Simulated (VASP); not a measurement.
Wanted: the native input for a VASP 6.6.1 run.

```yaml
Task: single point
Functional: PBE
Potentials_or_basis: VASP PAW PBE potentials, release 64 (In_d, Te, O)
Cutoff: 520 eV
k_mesh: 3 × 3 × 1
Occupations: gaussian, width 0.1 eV
Spin: no spin polarisation
Dipole_correction: no
Further_INCAR_settings: ALGO = Normal; EDIFF = 1e-06; NBANDS = 55
```

The structure of In2Te2O lies in POSCAR:

```
In2Te2O
1.0
    4.4864328668      0.0100179424      0.0088230740
   -2.2341668391      3.8585876913      0.0094390837
    0.0364980891      0.0652383223     20.2170552580
In Te O
4 4 2
Direct
   -0.0231456290     -0.0487182606      0.4065949906
   -0.0164344511     -0.0420087618      0.9063247898
    0.0070103103     -0.0216598927      0.0937361767
   -0.0012247843     -0.0277311045      0.5939962252
    0.3400381999      0.6509424648      0.1573504286
    0.3323839265      0.6451495151      0.6575943864
    0.6477340886      0.2951258060      0.3428109136
    0.6540685200      0.3016256305      0.8425662554
    0.0303008036      0.1258899535     -0.0005867964
    0.0292690155      0.1213846499      0.4996126301
```

One way to write it, as run:

INCAR

```
  PREC = Accurate
  ENCUT = 520
  EDIFF = 1E-6
  ISMEAR = 0
  SIGMA = 0.1
  LREAL = F
  LASPH = T
  NELM = 80
  ALGO = Normal
  ISIF = 2
  LWAVE = F
  LCHARG = F
  GGA = PE
  NBANDS = 55
```

KPOINTS

```
Automatic mesh
0
Gamma
  3 3 1
```

Potentials or basis: VASP PAW PBE potentials, release 64 (In_d, Te, O).

The run is started by

```sh
$ cat potpaw_PBE.64/In_d/POTCAR potpaw_PBE.64/Te/POTCAR potpaw_PBE.64/O/POTCAR > POTCAR
$ mpirun -np 1 vasp_std > vasp.out
```

It gave:

```
Pressure               : 0.0 GPa
Largest force          : 0.052 eV/Å
Band gap on the k mesh : 1.02 eV
```

Caveat: the k points lie up to 0.54 Å⁻¹ apart; spin-orbit coupling is left out, which moves the levels of the heavy elements.

It took 4.3 min on 1 thread of Intel Xeon 8259CL (shared host), peak memory 0.46 GiB.
